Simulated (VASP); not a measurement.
Input of a VASP 6.6.1 run:

The input INCAR:

```
PREC     = Accurate       # precision mode
ENCUT    = 400            # plane-wave cutoff, eV
EDIFF    = 1E-6           # SCF threshold, eV
ISMEAR   = 0              # smearing method
SIGMA    = 0.05           # smearing width, eV
LREAL    = F              # projectors in reciprocal space
LASPH    = T              # aspherical terms in the spheres
NELM     = 120            # most SCF steps
ALGO     = Normal         # electronic algorithm
ISIF     = 2              # what is computed and relaxed
LWAVE    = F              # write WAVECAR
LCHARG   = F              # write CHGCAR
LDIPOL   = T            
IDIPOL   = 3            
DIPOL    = 0.5 0.5 0.391
GGA      = PE             # functional
IVDW     = 12             # dispersion correction
NBANDS   = 32             # bands
GGA_COMPAT= F            
NELMDL   = -8
```

KPOINTS

```
regular mesh
0
Gamma
  9 9 1
```

Contents of POSCAR:

```
HfZrTe2Se2
1.0
    3.8100757173      0.0000000000      0.0000000000
   -1.9050378586      3.2996223615      0.0000000000
    0.0000000000      0.0000000000     24.3967315845
Zr Se Hf Te
1 2 1 2
Direct
    0.0000000000      0.0000000000      0.2487200180
    0.3333333333      0.6666666667      0.3128562431
    0.6666666667      0.3333333333      0.1844509370
    0.0000000000      0.1666666667      0.5341324558
    0.3333333333      0.8333333333      0.6110327430
    0.3333333333      0.8333333333      0.4577924876
```

Potentials or basis: VASP PAW PBE potentials, release 64 (Zr_sv, Se, Hf_pv, Te).

Command:

```sh
$ cat potpaw_PBE.64/Zr_sv/POTCAR potpaw_PBE.64/Se/POTCAR potpaw_PBE.64/Hf_pv/POTCAR potpaw_PBE.64/Te/POTCAR > POTCAR
$ mpirun -np 1 vasp_std > vasp.out
```

Q: Estimate the dispersion energy per atom.

A: -0.337 eV.

Q: Estimate the largest force.

A: 0.043 eV/Å.

Forces on the atoms (eV/Å):
```
Zr   0.002 -0.003 -0.001
Se   0.011 -0.022  0.019
Se   0.004 -0.009 -0.017
Hf  -0.004  0.008 -0.002
Te   0.004 -0.007 -0.021
Te  -0.018  0.033  0.021
```

Caveat: the cell differs from its parent crystal (layers slid over each other, then relaxed in part).

The PBE+D3(BJ) single point behind this (6 atoms in its input) took 7 min on one MPI rank of virtual AMD Turin. The host was shared with other jobs.
